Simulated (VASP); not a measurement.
**Ti: elastic constants with LDA**

Crystal: Ti.

```xyz
3
Lattice="4.5674 0.0000 0.0000 -2.2837 3.9555 0.0000 0.0000 0.0000 2.8262" Properties=species:S:1:pos:R:3 pbc="T T T"
Ti    2.2837    1.3185    1.4131
Ti    0.0000    2.6370    1.4131
Ti    0.0000    0.0000    0.0000
```

This isn't the form of Ti at room conditions, which is hcp.

```json
{"Program": "VASP 6.6.1", "Task": "elastic constants", "Functional": "LDA", "Potentials or basis": "VASP PAW LDA potentials, release 64 (Ti_sv)", "Cutoff": "600 eV", "k mesh": "5 × 5 × 7", "Occupations": "fermi-dirac, width 0.05 eV", "Spin": "no spin polarisation", "Dipole correction": "no", "Ions in elastic constants": "relaxed", "Further INCAR settings": "ALGO = Normal; EDIFF = 1e-08; NBANDS = 25; IBRION = 6; POTIM = 0.015; NSW = 1; ISIF = 3"}
```

| Property | Result |
| --- | --- |
| Voigt bulk modulus | 96 GPa |
| Highest phonon frequency at Γ | 210 cm⁻¹ |

Phonon frequencies in cm⁻¹ (negative: imaginary):
```
              q point                    frequencies
(0.000, 0.000, 0.000)  0 0 0 118 118 128 163 163 210
```

Elastic tensor in Voigt notation (GPa, in the Cartesian axes of the cell as first typed):
```
156  78  44   0   0   0
 78 156  44   0   0   0
 44  44 219   0   0   0
  0   0   0  47   0   0
  0   0   0   0  47   0
  0   0   0   0   0  39
```

Clamped-ion elastic tensor (GPa):
```
157  78  44   0   0   0
 78 157  44   0   0   0
 44  44 219   0   0   0
  0   0   0  47   0   0
  0   0   0   0  47   0
  0   0   0   0   0  40
```

Run time: 5.6 min on 1 thread of Intel(R) Xeon(R) 6975P-C (Granite Rapids) (shared host), peak memory 0.25 GiB.

On the elastic constants: the pressures along x, y and z are −8.5, −8.5 and −7.3 GPa, from the first "in kB" line of OUTCAR. With IBRION = 6, VASP's tables follow a convention in which the nine constants of the upper-left block (C11, C12, …, C33) lack the cell's pressure, while stability, moduli and sound speeds follow from the slopes of stress against strain, which include it. So each of those nine had the mean of the pressures along its two axes added, and the others, such as C44, are unchanged. For a stress that isn't hydrostatic this is approximate, and the constants may still be off by about 1.1 GPa. That makes C11 156 GPa in place of 165, and the Voigt bulk modulus 96 GPa in place of 104.

Caveat: the cell is under stress, which shifts elastic constants.
